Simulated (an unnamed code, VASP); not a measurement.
**TaMnB4: VASP beside the unnamed code**

Contents of INCAR:

```
SYSTEM = TaMnB4
ALGO = Normal
EDIFF = 1E-6
ENCUT = 500
GGA = PE
GGA_COMPAT = .False.
ISIF = 2
ISMEAR = 0
ISPIN = 2
LASPH = .True.
LCHARG = .False.
LMAXMIX = 4
LORBIT = 11
LREAL = .False.
LWAVE = .False.
MAGMOM = 0 0 2.35 2.35 0 0 0 0 0 0 0 0
NBANDS = 52
NELM = 200
PREC = Accurate
SIGMA = 0.2
```

The input KPOINTS:

```
k-points
0
Gamma
  12 12 2
  0 0 0
```

POSCAR

```
TaMnB4
1.0
    3.0519134742      0.0000000000      0.0000000000
   -1.5259567371      2.6430345988      0.0000000000
    0.0000000000      0.0000000000     12.5626376670
Ta Mn B
2 2 8
Direct
    1.0000000000      0.0000000000      0.2500000000
    1.0000000000      0.0000000000      0.7500000000
    0.0000000000      0.0000000000      0.0000000000
    0.0000000000      0.0000000000      0.5000000000
    0.3333333333      0.6666666667      0.3828974937
    0.3333333333      0.6666666667      0.8828974937
    0.3333333333      0.6666666667      0.1171025063
    0.3333333333      0.6666666667      0.6171025063
    0.6666666667      0.3333333333      0.3828974937
    0.6666666667      0.3333333333      0.8828974937
    0.6666666667      0.3333333333      0.1171025063
    0.6666666667      0.3333333333      0.6171025063
```

Input for the unnamed code:

```yaml
crystal:
  lattice:
    - [3.0519134742, 0.0, 0.0]
    - [-1.5259567371, 2.6430345988, 0.0]
    - [0.0, 0.0, 12.562637667]
  atoms:
    - { symbol: Ta, position: [1.0, 0.0, 0.25] }
    - { symbol: Ta, position: [1.0, 0.0, 0.75] }
    - { symbol: Mn, position: [0.0, 0.0, 0.0], spin: 2.35 }
    - { symbol: Mn, position: [0.0, 0.0, 0.5], spin: 2.35 }
    - { symbol: B, position: [0.3333333333, 0.6666666667, 0.3828974937] }
    - { symbol: B, position: [0.3333333333, 0.6666666667, 0.8828974937] }
    - { symbol: B, position: [0.3333333333, 0.6666666667, 0.1171025063] }
    - { symbol: B, position: [0.3333333333, 0.6666666667, 0.6171025063] }
    - { symbol: B, position: [0.6666666667, 0.3333333333, 0.3828974937] }
    - { symbol: B, position: [0.6666666667, 0.3333333333, 0.8828974937] }
    - { symbol: B, position: [0.6666666667, 0.3333333333, 0.1171025063] }
    - { symbol: B, position: [0.6666666667, 0.3333333333, 0.6171025063] }
basis:
  ecutwfc: 420
kpoints:
  mp_grid: { grid: [12, 12, 2] }
hamiltonian:
  xc: pbe
scf:
  occupations: { method: gaussian, width: 0.2 }
  lower_state_search: "off"
output:
  forces: true
  stress: true
  eigenvalues: true
  populations: true
magnetization:
  spin_polarized: true
```

Alike in both runs: task single point; functional PBE; k mesh 12 × 12 × 2; occupations gaussian, width 0.2 eV; collinear spin.

```csv
,VASP,unnamed code
version,VASP 6.6.1,unnamed code
potentials or method,"VASP PAW PBE potentials, release 64 (Ta_pv, Mn_pv, B)","scalar-relativistic, plane waves, PAW"
plane-wave cutoff (eV),500,420
valence electrons in the cell,72,80
```

The unnamed code gave:

| Quantity | Value |
| --- | --- |
| gap on the k mesh at the Fermi level (eV) | none |
| pressure (GPa) | 0.0 |
| traceless stress, the component that is largest in VASP (GPa) | 0.05 |
| rms of the force components (eV/Å) | 0.005 |
| net moment per atom (μB) | 0.36 |
| size of the moment on the site where the two differ most (μB) | 2.11 |

Q: Estimate VASP's values.

A: gap on the k mesh at the Fermi level (eV): none; pressure (GPa): 0.4; traceless stress, the component that is largest in VASP (GPa): 0.08; rms of the force components (eV/Å): 0.010; net moment per atom (μB): 0.36; size of the moment on the site where the two differ most (μB): 2.21.

Site moments also hang on the region over which each program counts them. Atom by atom the forces differ by 0.005 eV/Å (rms over components). A gap of «none» marks a metal or a gap that the smearing closes. VASP's potentials hold 72 valence electrons a cell and the unnamed code's 80, so a difference there can come from the potentials and not from the codes.

Neither program's run includes spin-orbit coupling.

Cost of the runs:

- unnamed code: 32 s of wall time on 1 thread of an Intel Xeon 6975P-C (Granite Rapids), started by `dft run input.yaml --threads 1 --pin off --max-ram 2560MiB --backend cpu --events-out ev --progress --plain --runs-dir out`.

Each run was timed once on a shared host, so it is rough. A time includes anything else that the run computed. The unnamed code was a development build.
